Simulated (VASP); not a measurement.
The system is SnO2.

```
Sn O
1.0
     0.00000    2.49749    2.53347
     2.49749    0.00000    2.53347
     2.49749    2.49749    0.00000
Sn O
1 2
Direct
  0.00000 0.00000 0.00000
  0.25000 0.25000 0.25000
  0.75000 0.75000 0.75000
```

This cell differs from its parent crystal: biaxial xy strain -1.4%.

Base run:

- Program: VASP 6.6.1
- Functional: PBE
- Potentials or basis: VASP PAW PBE potentials, release 64 (Sn_d, O)
- Cutoff: 600 eV
- k mesh: 8 × 8 × 8
- Occupations: fermi-dirac, width 0.02 eV
- Spin: no spin polarisation

Its results: band gap on the k mesh 0.50 eV (least direct gap 1.94 eV); pressure 17.0 GPa.

Task: The run is repeated on the same cell with these changes: functional from PBE to r2SCAN; cutoff from 600 eV to 660 eV; occupations from fermi-dirac, width 0.02 eV to gaussian, width 0.01 eV. What comes out?

Result: Band gap on the k mesh 1.10 eV (least direct gap 2.57 eV); pressure 8.2 GPa.

Caveats: the structure was generated, so it needn't be the stable form of SnO2; spin-orbit coupling is left out, which moves the levels of the heavy elements; the stress differs along the axes, from 12 to 19 GPa (at least some runs); semilocal functionals underestimate gaps, and a narrow one can read as zero (at least some runs); the stress differs along the axes, from 3 to 11 GPa (at least some runs); the PAW data sets were made with another functional, which shifts forces and pressure a little (at least some runs).

A k mesh can miss the band edges.

Wall-clock times with 3 atoms in the input: PBE single point, 20 s; r2SCAN single point, 1.8 min. They ran on one MPI rank of AMD EPYC 9R45 (Zen 5). Launch command: `mpirun -np 1 vasp_std > vasp.out`. The times give a sense of scale, and aren't a controlled comparison. The hosts were shared with other jobs.
